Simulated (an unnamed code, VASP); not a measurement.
Hg3S in VASP and in the unnamed code

```
CELL_PARAMETERS angstrom
5.68257 0.00000 0.00000
-2.84129 4.92125 0.00000
0.00000 0.00000 4.95193
ATOMIC_POSITIONS crystal
Hg 0.00000 0.00000 0.50000
Hg 0.33333 0.66667 0.00000
Hg 0.66667 0.33333 0.00000
S 0.00000 0.00000 0.00000
```

Alike in both runs: functional r2SCAN; k mesh 12 × 12 × 8; occupations gaussian, width 0.1 eV; no spin polarisation.

The unnamed code relaxed the structure, and its values are those at the end. VASP's run is a single point on that final structure, the one shown.

|  | VASP | unnamed code |
| --- | --- | --- |
| version | VASP 6.6.1 | unnamed code |
| potentials or method | VASP PAW PBE potentials, release 64 (Hg, S) | scalar-relativistic, plane waves, PAW |
| plane-wave cutoff (eV) | 550 | 500 |
| valence electrons in the cell | 42 | 66 |

|  | VASP | unnamed code | unnamed code less VASP |
| --- | --- | --- | --- |
| gap on the k mesh at the Fermi level (eV) | none | none | - |
| pressure (GPa) | 0.2 | 0.0 | -0.14 |

VASP's potentials were made for PBE, not for r2SCAN. A gap of «none» marks a metal or a gap that the smearing closes. The functional is the same, so the differences come from potentials, cutoffs and numerics. VASP's potentials hold 42 valence electrons a cell and the unnamed code's 66, so a difference there can come from the potentials and not from the codes.

Spin-orbit coupling is off throughout.

Run times:

|  | VASP | unnamed code |
| --- | --- | --- |
| wall time | not given | 7.1 min |
| run on | 1 core | 1 thread |
| processor | Intel Xeon 6975P-C (Granite Rapids) | Intel Xeon Platinum 8375C (Ice Lake) |
| launch command | `mpirun -np 1 vasp_std > vasp.out` | `dft run input.yaml --threads 1 --pin off --max-ram 2560MiB --backend cpu --events-out ev --progress --plain --runs-dir out` |

Each run was timed once on a shared host, so it is rough. The unnamed code's time covers its whole relaxation, of 9 steps. The unnamed code was a development build. These times show the scale of the cost.
